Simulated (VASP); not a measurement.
Here is a VASP 6.6.1 calculation.

The input POSCAR:

```
ZrS2
1.0
    3.7526637833      0.0000000000      0.0000000000
   -1.8763318916      3.1821229494      0.0000000000
    0.0000000000      0.0000000000      5.8568562426
Zr S
1 2
Direct
    0.0000000000      0.0000000000      0.0000000000
    0.3347712514      0.6695425029      0.2433247094
    0.6652287486      0.3304574971      0.7566752906
```

Contents of INCAR.step1:

```
ALGO = Normal
EDIFF = 1E-5
ENCUT = 550
GGA = PE
GGA_COMPAT = F
ISMEAR = 0
LASPH = T
LCHARG = F
LREAL = F
LWAVE = T
NBANDS = 19
NELM = 120
PREC = Accurate
SIGMA = 0.01
```

Contents of INCAR.step2:

```
ALGO = Normal
EDIFF = 1E-6
ENCUT = 550
GGA_COMPAT = F
ISIF = 2
ISMEAR = 0
ISTART = 1
LASPH = T
LCHARG = F
LMIXTAU = T
LREAL = F
LWAVE = F
METAGGA = R2SCAN
NBANDS = 19
NELM = 120
PREC = Accurate
SIGMA = 0.01
```

Contents of KPOINTS:

```
k-points
0
Gamma
  12 12 4
```

Potentials or basis: VASP PAW PBE potentials, release 64 (Zr_sv, S).

Launch:

```sh
$ cat potpaw_PBE.64/Zr_sv/POTCAR potpaw_PBE.64/S/POTCAR > POTCAR
$ cp INCAR.step1 INCAR
$ mpirun -np 1 vasp_std > vasp.out
$ cp INCAR.step2 INCAR
$ mpirun -np 1 vasp_std > vasp.out
```

(1) What does it give for the pressure?

(2) What does it give for the band gap on the k mesh?

Answers

(1) -0.4 GPa.

(2) 1.23 eV (least direct gap 1.69 eV).

Caveat: the cell differs from its parent crystal (uniaxial x strain +2.1%); the PAW data sets were made with another functional, which shifts forces and pressure a little.

The r2SCAN single point behind this (3 atoms in its input) needed 19 min of wall time on one MPI rank of virtual AMD Turin. The host was shared, so the time is rough.
